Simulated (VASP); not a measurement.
# Si (Fd-3m) in VASP: single point with PBEsol

Aim: the single point of Si with PBEsol.

Program: VASP 6.6.1. These are calculated values, not measurements. Logs are shortened: lines on timing, memory, paths and dates and some standing lists are left out, and cuts for length are marked.

**1. The cell of the first run**

Symmetry: Fd-3m, No. 227, cubic system. The conventional cell has a = 5.433 Å, b = 5.433 Å, c = 5.433 Å, α = 90.00°, β = 90.00°, γ = 90.00°. Within 3.1 Å of Si (site symmetry -43m) lie 4 Si at 2.35 Å.

**2. Single point, PBEsol**

File INCAR:

```
SYSTEM = Si
  PREC = Accurate
  ENCUT = 500
  EDIFF = 1E-6
  ISMEAR = -1
  SIGMA = 0.05
  LREAL = Auto
  LASPH = .TRUE.
  NELM = 120
  ALGO = Normal
  ISIF = 2
  LWAVE = .FALSE.
  LCHARG = .FALSE.
  GGA = PS
  ISYM = 0
  NBANDS = 141
  GGA_COMPAT = .FALSE.
```

File KPOINTS:

```
Automatic mesh
0
Gamma
  1 1 1
  0.25 0.25 0.25
```

File POSCAR:

```
Si
1.0
    0.0000000000      8.1491840000      8.1491840000
    8.1491840000      0.0000000000      8.1491840000
    8.1491840000      8.1491840000      0.0000000000
Si
54
Direct
    0.0000000000      0.0000000000      0.0000000000
    0.6666670000      0.0000000000      0.0000000000
    0.0000000000      0.6666670000      0.0000000000
    0.0000000000      0.0000000000      0.6666670000
    0.3333330000      0.3333330000      0.3333330000
    0.6666670000      0.6666670000      0.0000000000
    0.6666670000      0.0000000000      0.6666670000
    0.0000000000      0.6666670000      0.6666670000
    0.6666670000      0.6666670000      0.6666670000
    0.0833330000      0.0833330000      0.0833330000
    0.7500000000      0.0833330000      0.0833330000
    0.0833330000      0.7500000000      0.0833330000
    0.0833330000      0.0833330000      0.7500000000
    0.4166670000      0.4166670000      0.4166670000
    0.7500000000      0.7500000000      0.0833330000
    0.7500000000      0.0833330000      0.7500000000
    0.0833330000      0.7500000000      0.7500000000
    0.7500000000      0.7500000000      0.7500000000
    0.0000000000      0.0000000000      0.3333330000
    0.3333330000      0.3333330000      0.0000000000
    0.6666670000      0.0000000000      0.3333330000
    0.0000000000      0.6666670000      0.3333330000
    0.3333330000      0.3333330000      0.6666670000
    0.6666670000      0.6666670000      0.3333330000
    0.0833330000      0.0833330000      0.4166670000
    0.4166670000      0.4166670000      0.0833330000
    0.7500000000      0.0833330000      0.4166670000
    0.0833330000      0.7500000000      0.4166670000
    0.4166670000      0.4166670000      0.7500000000
    0.7500000000      0.7500000000      0.4166670000
    0.0000000000      0.3333330000      0.0000000000
    0.3333330000      0.0000000000      0.3333330000
    0.6666670000      0.3333330000      0.0000000000
    0.0000000000      0.3333330000      0.6666670000
    0.3333330000      0.6666670000      0.3333330000
    0.6666670000      0.3333330000      0.6666670000
    0.0833330000      0.4166670000      0.0833330000
    0.4166670000      0.0833330000      0.4166670000
    0.7500000000      0.4166670000      0.0833330000
    0.0833330000      0.4166670000      0.7500000000
    0.4166670000      0.7500000000      0.4166670000
    0.7500000000      0.4166670000      0.7500000000
    0.3333330000      0.0000000000      0.0000000000
    0.0000000000      0.3333330000      0.3333330000
    0.3333330000      0.6666670000      0.0000000000
    0.3333330000      0.0000000000      0.6666670000
    0.6666670000      0.3333330000      0.3333330000
    0.3333330000      0.6666670000      0.6666670000
    0.4166670000      0.0833330000      0.0833330000
    0.0833330000      0.4166670000      0.4166670000
    0.4166670000      0.7500000000      0.0833330000
    0.4166670000      0.0833330000      0.7500000000
    0.7500000000      0.4166670000      0.4166670000
    0.4166670000      0.7500000000      0.7500000000
```

Potentials or basis: VASP PAW PBE potentials, release 64 (Si).

Run with:

```
cat potpaw_PBE.64/Si/POTCAR > POTCAR
mpirun -np 1 vasp_std > vasp.out
```

OUTCAR:

```text
SYSTEM = Si
   PREC = Accurate
   ENCUT = 500
   EDIFF = 1E-6
   ISMEAR = -1
   LREAL = Auto
   LASPH = .TRUE.
   NELM = 120
   ISIF = 2
   GGA = PS
   ISYM = 0

 ion  position               nearest neighbor table
   1  0.000  0.000  0.000-  10 2.35  13 2.35  12 2.35  11 2.35
   2  0.667  0.000  0.000-  11 2.35  16 2.35  15 2.35  49 2.35
   3  0.000  0.667  0.000-  12 2.35  17 2.35  15 2.35  37 2.35
   4  0.000  0.000  0.667-  13 2.35  25 2.35  17 2.35  16 2.35
   5  0.333  0.333  0.333-  26 2.35  38 2.35  50 2.35  14 2.35
   6  0.667  0.667  0.000-  15 2.35  18 2.35  39 2.35  51 2.35
[... 46 lines left out ...]
  53  0.750  0.417  0.417-  24 2.35  36 2.35  44 2.35  47 2.35
  54  0.417  0.750  0.750-  46 2.35  45 2.35   9 2.35  48 2.35

IMPORTANT INFORMATION: All symmetrisations will be switched off!
NOSYMM: (Re-)initialisation of all symmetry stuff for point group C_1.

----------------------------------------------------------------------------------------

                                     Primitive cell

  volume of cell :    1082.3616

  direct lattice vectors                    reciprocal lattice vectors
     0.000000000  8.149184000  8.149184000    -0.061355836  0.061355836  0.061355836
     8.149184000  0.000000000  8.149184000     0.061355836 -0.061355836  0.061355836
     8.149184000  8.149184000  0.000000000     0.061355836  0.061355836 -0.061355836

  length of vectors
    11.524686535 11.524686535 11.524686535     0.106271426  0.106271426  0.106271426

  position of ions in fractional coordinates (direct lattice)
     0.000000000  0.000000000  0.000000000
     0.666667000  0.000000000  0.000000000
     0.000000000  0.666667000  0.000000000
     0.000000000  0.000000000  0.666667000
     0.333333000  0.333333000  0.333333000
     0.666667000  0.666667000  0.000000000
[... 46 lines left out ...]
     0.750000000  0.416667000  0.416667000
     0.416667000  0.750000000  0.750000000

  ion indices of the primitive-cell ions
   primitive index   ion index
                 1           1
                 2           2
                 3           3
                 4           4
                 5           5
                 6           6
[... 46 lines left out ...]
                53          53
                54          54

----------------------------------------------------------------------------------------

 KPOINTS: Automatic mesh

Automatic generation of k-mesh.
 Grid dimensions read from file:
 generate k-points for:    1    1    1

 Generating k-lattice:

  Cartesian coordinates                     Fractional coordinates (reciprocal lattice)
    -0.061355836  0.061355836  0.061355836     1.000000000  0.000000000  0.000000000
     0.061355836 -0.061355836  0.061355836     0.000000000  1.000000000  0.000000000
     0.061355836  0.061355836 -0.061355836     0.000000000  0.000000000  1.000000000

  Length of vectors
     0.106271426  0.106271426  0.106271426

  Shift w.r.t. Gamma in fractional coordinates (k-lattice)
     0.250000000  0.250000000  0.250000000

 Subroutine IBZKPT returns following result:
 ===========================================

 Found      4 irreducible k-points:

 Following reciprocal coordinates:
            Coordinates               Weight
  0.250000  0.250000  0.250000      2.000000
  0.250000  0.000000  0.000000      2.000000
  0.000000  0.000000 -0.250000      2.000000
  0.000000  0.250000  0.000000      2.000000
   k-points           NKPTS =      4   k-points in BZ     NKDIM =      4   number of bands    NBANDS=    141
   number of dos      NEDOS =    301   number of ions     NIONS =     54
   total plane-waves  NPLWV = 592704
   dimension x,y,z NGX =    84 NGY =   84 NGZ =   84
   dimension x,y,z NGXF=   168 NGYF=  168 NGZF=  168
   ions per type =              54
   NGX,Y,Z   is equivalent  to a cutoff of  12.12, 12.12, 12.12 a.u.
   NGXF,Y,Z  is equivalent  to a cutoff of  24.23, 24.23, 24.23 a.u.
 SYSTEM =  Si
   PREC   = accura    normal or accurate (medium, high low for compatibility)
   ISTART =      0    job   : 0-new  1-cont  2-samecut
   ICHARG =      2    charge: 1-file 2-atom 10-const
   ISPIN  =      1    spin polarized calculation?
   LNONCOLLINEAR =      F non collinear calculations
   LSORBIT =      F    spin-orbit coupling
   LASPH  =      T    aspherical Exc in radial PAW
   ENCUT  =  500.0 eV  36.75 Ry    6.06 a.u.  21.01 21.01 21.01*2*pi/ulx,y,z
   NELM   =    120;   NELMIN=  2; NELMDL= -5     # of ELM steps
   EDIFF  = 0.1E-05   stopping-criterion for ELM
   LREAL  =      T    real-space projection
   EDIFFG = 0.1E-04   stopping-criterion for IOM
   NSW    =      0    number of steps for IOM
   IBRION =     -1    ionic relax: 0-MD 1-quasi-New 2-CG
   NFREE  =      0    steps in history (QN), initial steepest desc. (CG)
   ISIF   =      2    stress and relaxation
   ISYM   =      0    0-nonsym 1-usesym 2-fastsym
   POTIM  = 0.5000    time-step for ionic-motion
   TEBEG  =    0.0;   TEEND  =   0.0 temperature during run
   PSTRESS=    0.0 pullay stress
   NELECT =     216.0000    total number of electrons
   NUPDOWN=      -1.0000    fix difference up-down
   EMIN   =  10.00;   EMAX   =-10.00  energy-range for DOS
   EFERMI =   0.00;   METHOD = LEGACY
   ISMEAR =    -1;   SIGMA  =   0.05  broadening in eV -4-tet -1-fermi 0-gaus
   EFERMI_NEDOS =   21; number of points for ismear=-14 and -15
   IALGO  =     38    algorithm
   IMIX   =      4    mixing-type and parameters
     AMIX     =   0.40;   BMIX     =  1.00
     AMIX_MAG =   1.60;   BMIX_MAG =  1.00
  volume/ion in A,a.u.               =      20.04       135.26
  Fermi-wavevector in a.u.,A,eV,Ry     =   0.956684  1.807871 12.452661  0.915245
  Thomas-Fermi vector in A             =   2.085635
   LORBIT       =      0    0 simple, 1 ext, 2 COOP (PROOUT), +10 PAW based schemes
   GGA     = PS    functional components
   LHFCALC =     F    Hartree Fock is set to
   AEXX    =    0.0000 exact exchange contribution
   IVDW    =     0    specifies the selected vdW correction
   LEPSILON=     F    determine dielectric tensor
   LRPA    =     F    only Hartree local field effects (RPA)
 non-spin polarized calculation
  energy-cutoff  :      500.00
  volume of cell :     1082.36
 maximum number of plane-waves:     27454
   NGX = 43   NGY = 43   NGZ = 43

 number of electron     216.0000018 magnetization

 Free energy of the ion-electron system (eV)
  ---------------------------------------------------
  ext. energy  EPLUGINS =         0.00000000
  ---------------------------------------------------
  free energy    TOTEN  =      -302.37833182 eV

  energy without entropy =     -302.37775855  energy(sigma->0) =     -302.37804518

 E-fermi :   6.1221     XC(G=0):  -9.5270

 val. band max:        5.6792494907   @ k =   0.2500   0.0000   0.0000
 cond. band min:       6.5853472718   @ k =   0.0000   0.0000  -0.2500
 fundamental gap:      0.9060977811
 Fermi energy:         6.1221051637

 k-point     1 :       0.2500    0.2500    0.2500
  band No.  band energies     occupation
      1      -6.0768      2.00000
      2      -5.3649      2.00000
      3      -4.9096      2.00000
      4      -4.9096      2.00000
      5      -4.9096      2.00000
      6      -4.6434      2.00000
[... 112 lines left out ...]
    119       7.5490      0.00000
    120       7.5490      0.00000

 k-point     2 :       0.2500    0.0000    0.0000
  band No.  band energies     occupation
      1      -6.0768      2.00000
      2      -5.3649      2.00000
      3      -4.9096      2.00000
      4      -4.9096      2.00000
      5      -4.9096      2.00000
      6      -4.6434      2.00000
[... 112 lines left out ...]
    119       7.5490      0.00000
    120       7.5490      0.00000

 k-point     3 :       0.0000    0.0000   -0.2500
  band No.  band energies     occupation
      1      -6.0768      2.00000
      2      -5.3649      2.00000
      3      -4.9096      2.00000
      4      -4.9096      2.00000
      5      -4.9096      2.00000
      6      -4.6434      2.00000
[... 112 lines left out ...]
    119       7.5490      0.00000
    120       7.5490      0.00000

 k-point     4 :       0.0000    0.2500    0.0000
  band No.  band energies     occupation
      1      -6.0768      2.00000
      2      -5.3649      2.00000
      3      -4.9096      2.00000
      4      -4.9096      2.00000
      5      -4.9096      2.00000
      6      -4.6434      2.00000
[... 112 lines left out ...]
    119       7.5490      0.00000
    120       7.5490      0.00000
 [bands above 120 left out]

------------------------ aborting loop because EDIFF is reached ----------------------------------------

  FORCE on cell =-STRESS in cart. coord.  units (eV):
  Direction    XX          YY          ZZ          XY          YZ          ZX
  --------------------------------------------------------------------------------------
  -------------------------------------------------------------------------------------
  Total        8.0178239      8.0178128      8.0178168      0.0001869     -0.0000048      0.0001278
  in kB       11.8684698     11.8684533     11.8684593      0.0002767     -0.0000072      0.0001892
  external PRESSURE =      11.8684608 kB  Pullay stress =       0.0000000 kB

 VOLUME and BASIS-vectors are now :
 -----------------------------------------------------------------------------
  energy-cutoff  :      500.00
  volume of cell :     1082.36
      direct lattice vectors                 reciprocal lattice vectors
     0.000000000  8.149184000  8.149184000    -0.061355836  0.061355836  0.061355836
     8.149184000  0.000000000  8.149184000     0.061355836 -0.061355836  0.061355836
     8.149184000  8.149184000  0.000000000     0.061355836  0.061355836 -0.061355836

 POSITION                                       TOTAL-FORCE (eV/Angst)
 -----------------------------------------------------------------------------------
      0.00000      0.00000      0.00000        -0.000056     -0.000054     -0.000054
      0.00000      5.43279      5.43279        -0.000052     -0.000062     -0.000064
      5.43279      0.00000      5.43279        -0.000062     -0.000050     -0.000063
      5.43279      5.43279      0.00000        -0.000063     -0.000062     -0.000050
      5.43278      5.43278      5.43278         0.000121      0.000121      0.000124
      5.43279      5.43279     10.86558        -0.000059     -0.000058     -0.000068
[... 46 lines left out ...]
      6.79099      9.50738      9.50738        -0.000091     -0.000050     -0.000048
     12.22378      9.50738      9.50738         0.000027     -0.000019     -0.000018
 -----------------------------------------------------------------------------------
    total drift:                               -0.000007     -0.000002     -0.000003

  FREE ENERGIE OF THE ION-ELECTRON SYSTEM (eV)
  ---------------------------------------------------
  free  energy   TOTEN  =      -302.3783318217 eV

  energy  without entropy=     -302.3777585465  energy(sigma->0) =     -302.37804518
```

It took 23 min on 1 thread of Oxide Virtual Turin-like, shared host; peak memory 1.2 GiB.

Results:

```yaml
Free_energy: -302.3783 eV
Pressure: 1.2 GPa
Band_gap_on_the_k_mesh: 0.91 eV
```

Caveat: the PAW data sets were made with another functional, which shifts forces and pressure a little; a shifted mesh leaves out Γ, where band edges can lie.
